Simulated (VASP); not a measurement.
Runs of VASP 6.6.1 on Si2Ni. Symmetry: Fm-3m, No. 225, cubic system. Conventional cell: a = 5.242 Å, b = 5.242 Å, c = 5.242 Å, α = 90.00°, β = 90.00°, γ = 90.00°. Within 3.0 Å of Si (site symmetry -43m) lie 4 Ni at 2.27 Å and 6 Si at 2.62 Å. Ni (site symmetry m-3m) has 8 Si at 2.27 Å within 3.0 Å. 

| spin | fixed moment (μB) | pressure (GPa) | moment (μB) |
| --- | --- | --- | --- |
| collinear | 0.125 | (b) | 0.12 |
| collinear, ferromagnetic start | 0.5 | 13.5 | 0.50 |
| collinear, ferromagnetic start | 0.875 | 16.1 | 0.88 |
| collinear, ferromagnetic start | 0.375 | (a) | 0.38 |
| collinear, ferromagnetic start | 0.625 | 14.4 | 0.62 |

Alike in all rows: task single point; level LDA; potentials or basis VASP PAW LDA potentials, release 64 (Si, Ni); cell as given; k mesh 14 × 14 × 14; cutoff (eV) 520; smearing gaussian 0.15 eV.

**Question.** Fill in the values left out.

**Answer.** (a) 13.0; (b) 12.0.

Caveats: the cell stands under pressure; the total moment is fixed, so each spin has its own Fermi level and the state may be an excited one.

Timing: 5 timed runs behind this (LDA single point; inputs of 3 atoms) took 56 to 68 s of wall time each (median 63 s), on one MPI rank of Intel Xeon 6975P-C (Granite Rapids). Launch command: `mpirun -np 1 vasp_std > vasp.out`. The hosts were shared with other jobs, which can slow a run.
